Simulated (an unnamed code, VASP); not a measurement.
## CaBC: VASP beside the unnamed code

```xyz
6
Lattice="2.9027 0.0000 0.0000 -1.4514 2.5651 0.0000 0.0000 0.0000 8.1934" Properties=species:S:1:pos:R:3 pbc="T T T"
Ca    0.0000    0.0000    0.0000
Ca    0.0000    0.0000    4.0967
B     1.4514    0.8550    2.0483
B     0.0000    1.7101    6.1450
C     1.4514    0.8550    6.1450
C     0.0000    1.7101    2.0483
```

Change from the starting cell: strain -0.0200 x Voigt [1, 0, 0, 0, 0, 0], atoms carried along.

Alike in both runs: task single point; functional PBE; k mesh 18 × 18 × 6; occupations gaussian, width 0.15 eV; no spin polarisation.

|  | VASP | unnamed code |
| --- | --- | --- |
| version | VASP 6.6.1 | unnamed code |
| potentials or method | VASP PAW PBE potentials, release 64 (Ca_sv, B, C) | scalar-relativistic, plane waves, PAW |
| plane-wave cutoff (eV) | 520 | 420 |
| valence electrons in the cell | 34 | 34 |

VASP gave:

* gap on the k mesh at the Fermi level (eV): none
* pressure (GPa): 4.2
* traceless stress, the component that is largest in VASP (GPa): 5.20
* rms of the force components (eV/Å): 0.029

Problem. Estimate the unnamed code's values.

Solution. gap on the k mesh at the Fermi level (eV): none; pressure (GPa): 3.6; traceless stress, the component that is largest in VASP (GPa): 5.30; rms of the force components (eV/Å): 0.029.

Atom by atom the forces differ by 0.001 eV/Å (rms over components). A gap of «none» marks a metal or a gap that the smearing closes. With one functional, cell and mesh, what is left measures potentials, basis and numerics.

Run times:

- unnamed code: 52 s of wall time on 1 thread of an Arm Neoverse N1, started by `dft run input.yaml --threads 1 --pin off --max-ram 2560MiB --backend cpu --events-out ev --progress --plain --runs-dir out`.

Each time is that of a single run on a shared host, so it is rough. A time includes anything else that the run computed. The unnamed code was a development build. These times show the scale of the cost.
